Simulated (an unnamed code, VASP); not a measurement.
**Li2O in VASP and in the unnamed code**

```xyz
3
Lattice="3.1066 0.0000 0.0000 -1.5533 2.6904 0.0000 0.0000 0.0000 4.0292" Properties=species:S:1:pos:R:3 pbc="T T T"
Li    1.5533    0.8968    1.3431
Li    0.0000    1.7936    2.6860
O     0.0000    0.0000    2.0146
```

Change from the starting cell: species swapped into the Cr2C type (P-3m1, No. 164).

Alike in both runs: functional PBE; k mesh 6 × 6 × 4; occupations gaussian, width 0.15 eV; no spin polarisation.

The unnamed code relaxed the structure, and its values are those at the end. VASP's run is a single point on that final structure, the one shown.

```csv
,VASP,unnamed code
version,VASP 6.6.1,unnamed code
potentials or method,"VASP PAW PBE potentials, release 64 (Li_sv, O), cutoff 750 eV","scalar-relativistic, plane waves, PAW"
valence electrons in the cell,12,12
```

```tsv
	VASP	unnamed code	unnamed code less VASP
gap on the k mesh at the Fermi level (eV)	1.91	1.90	-0.012
least direct gap on the mesh (eV)	1.94	1.93	-0.012
pressure (GPa)	0.1	0.1	+0.08
rms of the force components (eV/Å)	0.013	0.001	-0.0122
```

Cost of the runs:

- unnamed code: 5.4 s of wall time on 1 thread of an Arm Neoverse V2, started by `dft run input.yaml --threads 1 --pin off --max-ram 2560MiB --backend cpu --events-out ev --progress --plain --runs-dir out`.

Each time is that of a single run on a shared host, so it is rough. The unnamed code's time covers its whole relaxation, of 9 steps. The unnamed code was a development build.
